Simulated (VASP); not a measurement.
# Mo in VASP: single point with PBE

Aim: the single point of Mo with PBE.

Program: VASP 6.6.1. These are calculated values, not measurements. Logs are shortened: lines on timing, memory, paths and dates and some standing lists are left out, and cuts for length are marked.

## Step 1: The cell of the first run

The cell holds a wire or tube with vacuum around it, 4 atoms: a = 11.600 Å, b = 9.300 Å, c = 4.927 Å, α = 90.00°, β = 90.00°, γ = 90.00°.

## Step 2: Single point, PBE, collinear spin

Input file INCAR:

```
PREC = Accurate
ENCUT = 520
EDIFF = 1E-7
ISMEAR = 0
SIGMA = 0.05
LREAL = False
LASPH = True
NELM = 150
ALGO = Normal
ISIF = 2
LWAVE = False
LCHARG = True
ISPIN = 2
MAGMOM = 1.5 1.5 1.5 1.5
LORBIT = 11
LMAXMIX = 4
GGA = PE
LELF = True
LVHAR = True
NBANDS = 40
```

Input file KPOINTS:

```
regular mesh
0
Gamma
  1 1 13
```

Input file POSCAR:

```
Mo
1.0
   11.6000000000      0.0000000000      0.0000000000
    0.0000000000      9.3000000000      0.0000000000
    0.0000000000      0.0000000000      4.9266405123
Mo
4
Direct
    0.3885135229      0.5000000000      0.0000000000
    0.3885135229      0.5000000000      0.5000000000
    0.6114864771      0.5000000000      0.0000000000
    0.6114864771      0.5000000000      0.5000000000
```

Potentials or basis: VASP PAW PBE potentials, release 64 (Mo_sv).

Started as:

```console
$ cat potpaw_PBE.64/Mo_sv/POTCAR > POTCAR
$ mpirun -np 1 vasp_std > vasp.out
```

OUTCAR:

```text
PREC = Accurate
   ENCUT = 520
   EDIFF = 1E-7
   ISMEAR = 0
   LREAL = False
   LASPH = True
   NELM = 150
   ISIF = 2
   ISPIN = 2
   LORBIT = 11
   GGA = PE

 ion  position               nearest neighbor table
   1  0.389  0.500  0.000-   2 2.46   2 2.46   3 2.59
   2  0.389  0.500  0.500-   1 2.46   1 2.46   4 2.59
   3  0.611  0.500  0.000-   4 2.46   4 2.46   1 2.59
   4  0.611  0.500  0.500-   3 2.46   3 2.46   2 2.59

  LATTYP: Found a simple orthorhombic cell.
 ALAT       =     4.9266405123
 B/A-ratio  =     1.8876960835
 C/A-ratio  =     2.3545456526

  Lattice vectors:

 A1 = (   0.0000000000,   0.0000000000,  -4.9266405123)
 A2 = (   0.0000000000,   9.3000000000,   0.0000000000)
 A3 = (  11.6000000000,   0.0000000000,   0.0000000000)

Analysis of symmetry for initial positions (statically):
=====================================================================
 Subroutine PRICEL returns following result:

  LATTYP: Found a simple orthorhombic cell.
 ALAT       =     2.4633202561
 B/A-ratio  =     3.7753921670
 C/A-ratio  =     4.7090913051
[... 12 lines left out ...]
 Subroutine GETGRP returns: Found  8 space group operations
 (whereof  8 operations were pure point group operations)
 out of a pool of  8 trial point group operations.

The static configuration has the point symmetry D_2h.

Analysis of symmetry for dynamics (positions and initial velocities):
=====================================================================
 Subroutine PRICEL returns following result:

  LATTYP: Found a simple orthorhombic cell.
 ALAT       =     2.4633202561
 B/A-ratio  =     3.7753921670
 C/A-ratio  =     4.7090913051
[... 12 lines left out ...]
 Subroutine GETGRP returns: Found  8 space group operations
 (whereof  8 operations were pure point group operations)
 out of a pool of  8 trial point group operations.

The dynamic configuration has the point symmetry D_2h.

Analysis of structural, dynamic, and magnetic symmetry:
=====================================================================
 Subroutine PRICEL returns following result:

  LATTYP: Found a simple orthorhombic cell.
 ALAT       =     2.4633202561
 B/A-ratio  =     3.7753921670
 C/A-ratio  =     4.7090913051
[... 12 lines left out ...]
 Subroutine GETGRP returns: Found  8 space group operations
 (whereof  8 operations were pure point group operations)
[... 107 lines left out ...]
  Thomas-Fermi vector in A             =   1.875026
   LORBIT       =     11    0 simple, 1 ext, 2 COOP (PROOUT), +10 PAW based schemes
   GGA     = PE    functional components
   LHFCALC =     F    Hartree Fock is set to
   AEXX    =    0.0000 exact exchange contribution
   IVDW    =     0    specifies the selected vdW correction
   LEPSILON=     F    determine dielectric tensor
   LRPA    =     F    only Hartree local field effects (RPA)
 spin polarized calculation
 Gauss-broadening in eV      SIGMA  =   0.05
  energy-cutoff  :      520.00
  volume of cell :      531.49
 maximum number of plane-waves:     14338
 NGX is ok and might be reduce to    90

 number of electron      56.0000003 magnetization       0.9531673

 Free energy of the ion-electron system (eV)
  ---------------------------------------------------
  ext. energy  EPLUGINS =         0.00000000
  ---------------------------------------------------
  free energy    TOTEN  =       -28.93091863 eV

  energy without entropy =      -28.92047702  energy(sigma->0) =      -28.92569782

 E-fermi :  -2.2505     XC(G=0):  -3.3042

 val. band max:       -2.2668867917   @ k =   0.0000   0.0000   0.2308
 cond. band min:      -2.2471965528   @ k =   0.0000   0.0000   0.3846
 fundamental gap:      0.0196902389
 Fermi energy:        -2.2505084314

 spin component 1

 k-point     1 :       0.0000    0.0000    0.0000
  band No.  band energies     occupation
      1     -62.9696      1.00000
      2     -62.8698      1.00000
      3     -62.6331      1.00000
      4     -62.5379      1.00000
      5     -37.9854      1.00000
      6     -37.8798      1.00000
[... 290 lines left out ...]
     39       0.6827      0.00000
     40       0.7891      0.00000
 Fermi energy:        -2.2505084314

 spin component 2

 k-point     1 :       0.0000    0.0000    0.0000
  band No.  band energies     occupation
      1     -62.8692      1.00000
      2     -62.7694      1.00000
      3     -62.5317      1.00000
      4     -62.4366      1.00000
      5     -37.9125      1.00000
      6     -37.8066      1.00000
[... 290 lines left out ...]
     39       0.7869      0.00000
     40       0.8941      0.00000

------------------------ aborting loop because EDIFF is reached ----------------------------------------

  FORCE on cell =-STRESS in cart. coord.  units (eV):
  Direction    XX          YY          ZZ          XY          YZ          ZX
  --------------------------------------------------------------------------------------
  -------------------------------------------------------------------------------------
  Total      -12.2961759     -0.1636782     -8.5876100      0.0000000     -0.0000000      0.0000000
  in kB      -37.0671195     -0.4934120    -25.8875578      0.0000000     -0.0000000      0.0000000
  external PRESSURE =     -21.1493631 kB  Pullay stress =       0.0000000 kB

 VOLUME and BASIS-vectors are now :
 -----------------------------------------------------------------------------
  energy-cutoff  :      520.00
  volume of cell :      531.49
      direct lattice vectors                 reciprocal lattice vectors
    11.600000000  0.000000000  0.000000000     0.086206897  0.000000000  0.000000000
     0.000000000  9.300000000  0.000000000     0.000000000  0.107526882  0.000000000
     0.000000000  0.000000000  4.926640512     0.000000000  0.000000000  0.202978073

 POSITION                                       TOTAL-FORCE (eV/Angst)
 -----------------------------------------------------------------------------------
      4.50676      4.65000      0.00000         2.377301      0.000000      0.000000
      4.50676      4.65000      2.46332         2.377301      0.000000      0.000000
      7.09324      4.65000      0.00000        -2.377301     -0.000000     -0.000000
      7.09324      4.65000      2.46332        -2.377301     -0.000000      0.000000
 -----------------------------------------------------------------------------------
    total drift:                                0.000000      0.000000      0.000000

  FREE ENERGIE OF THE ION-ELECTRON SYSTEM (eV)
  ---------------------------------------------------
  free  energy   TOTEN  =       -28.9309186276 eV

  energy  without entropy=      -28.9204770200  energy(sigma->0) =      -28.92569782

 total charge

# of ion       s       p       d       tot
------------------------------------------
    1        2.367   6.028   4.083  12.478
    2        2.367   6.028   4.083  12.478
    3        2.367   6.028   4.083  12.478
    4        2.367   6.028   4.083  12.478
--------------------------------------------------
tot          9.468  24.113  16.332  49.913

 magnetization (x)

# of ion       s       p       d       tot
------------------------------------------
    1        0.011   0.004   0.151   0.167
    2        0.011   0.004   0.151   0.167
    3        0.011   0.004   0.151   0.167
    4        0.011   0.004   0.151   0.167
--------------------------------------------------
tot          0.045   0.018   0.604   0.666
```

OSZICAR:

```text
N       E                     dE             d eps       ncg     rms          rms(c)
DAV:   1     0.369191356463E+03    0.36919E+03   -0.31367E+04  1584   0.107E+03
DAV:   2    -0.382525256843E+01   -0.37302E+03   -0.35911E+03  1496   0.269E+02
[... 27 lines left out ...]
DAV:  30    -0.289309193152E+02   -0.16491E-05   -0.90577E-06   992   0.107E-02    0.519E-04
DAV:  31    -0.289309190886E+02    0.22663E-06   -0.47631E-06  1008   0.752E-03    0.435E-04
DAV:  32    -0.289309190857E+02    0.28185E-08   -0.33391E-06   960   0.624E-03    0.337E-04
DAV:  33    -0.289309187789E+02    0.30684E-06   -0.21218E-06   960   0.489E-03    0.280E-04
DAV:  34    -0.289309186597E+02    0.11925E-06   -0.80562E-07   984   0.309E-03    0.226E-04
DAV:  35    -0.289309186276E+02    0.32044E-07   -0.29534E-07   992   0.204E-03
   1 F= -.28930919E+02 E0= -.28925698E+02  d E =-.104416E-01  mag=     0.9527
```

stdout:

```text
POSCAR found type information on POSCAR Mo
 POSCAR found :  1 types and       4 ions
 scaLAPACK will be used
 LDA part: xc-table for (Slater+PW92), standard interpolation
 POSCAR, INCAR and KPOINTS ok, starting setup
 FFT: planning ... GRIDC
 FFT: planning ... GRID_SOFT
 FFT: planning ... GRID
 WAVECAR not read
 entering main loop
```

It took 13 min on 1 thread of Intel Xeon Platinum 8375C at 2.90GHz (Ice Lake), shared host; peak memory 0.82 GiB.

Results:

```yaml
Free_energy: -28.9309 eV
Largest_force: 2.377 eV/Å
Net_moment: 0.95 μB per cell
Site_moments: Mo +0.17 μB
Valence_electrons_inside_the_program's_atomic_spheres: Mo 12.48
```

Forces in eV/Å, atoms in the order of the input:
```
Mo   2.377  0.000  0.000
Mo   2.377  0.000  0.000
Mo  -2.377  0.000  0.000
Mo  -2.377  0.000  0.000
```

Caveat: a moment this small can come from the mesh or the smearing.
